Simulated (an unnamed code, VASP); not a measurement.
**Ti in VASP and in the unnamed code**

```
Ti
1.0
     2.97872    0.00000    0.00000
    -1.48936    2.57964    0.00000
     0.00000    0.00000    4.52578
Ti
2
Direct
  0.33333 0.66667 0.25000
  0.66667 0.33333 0.75000
```

Alike in both runs: task single point; functional PBE; k mesh 24 × 24 × 14; occupations gaussian, width 0.15 eV; no spin polarisation.

```csv
,VASP,unnamed code
version,VASP 6.6.1,unnamed code
potentials or method,"VASP PAW PBE potentials, release 64 (Ti_sv)","scalar-relativistic, plane waves, PAW"
plane-wave cutoff (eV),520,420
valence electrons in the cell,24,24
```

The unnamed code gave:

```
gap on the k mesh at the Fermi level (eV)                     : none
pressure (GPa)                                                : 0.2
traceless stress, the component that is largest in VASP (GPa) : 2.99
```

Problem. Estimate VASP's values.

Solution. gap on the k mesh at the Fermi level (eV): none; pressure (GPa): -0.3; traceless stress, the component that is largest in VASP (GPa): 2.97.

A gap of «none» marks a metal or a gap that the smearing closes.

Time and hardware:

- unnamed code: 13 s of wall time on 1 thread of an Arm Neoverse V1, started by `dft run input.yaml --threads 1 --pin off --max-ram 2560MiB --backend cpu --events-out ev --progress --plain --runs-dir out`.

Each run was timed once on a shared host, so it is rough. A time includes anything else that the run computed. The unnamed code was a development build.
